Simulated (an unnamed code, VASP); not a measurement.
**BiBrO in VASP and in the unnamed code**

```
Br Bi O
1.0
     3.91697    0.00000    0.00000
     0.00000    3.91697    0.00000
     0.00000    0.00000   22.73628
Br Bi O
2 2 2
Cartesian
  0.0000 1.9585 8.5000
  1.9585 0.0000 14.2363
  1.9585 0.0000 10.1003
  0.0000 1.9585 12.6360
  0.0000 0.0000 11.3681
  1.9585 1.9585 11.3681
```

Alike in both runs: task relaxation of the atoms; functional PBE; dispersion D3(BJ); k mesh 7 × 7 × 1; occupations gaussian, width 0.05 eV; no spin polarisation.

|  | VASP | unnamed code |
| --- | --- | --- |
| version | VASP 6.6.1 | unnamed code |
| potentials or method | VASP PAW PBE potentials, release 64 (Br, Bi_d, O), cutoff 520 eV | scalar-relativistic, plane waves, PAW |
| valence electrons in the cell | 56 | 56 |

```csv
,VASP,unnamed code,unnamed code less VASP
"gap on the k mesh at the Fermi level, each at its own relaxed structure (eV)",2.49,2.49,+0.001
```

Spin-orbit coupling is off throughout.

Time and hardware:

- unnamed code: 21 s of wall time on 1 thread of an Arm Neoverse V2, started by `dft run input.yaml --threads 1 --pin off --max-ram 2211MiB --backend cpu --events-out ev --progress --plain --runs-dir out`.

Each time is that of a single run on a host shared with other jobs, which can slow it. The unnamed code's time covers its whole relaxation, of 2 steps. The unnamed code was a development build. These times show the scale of the cost.
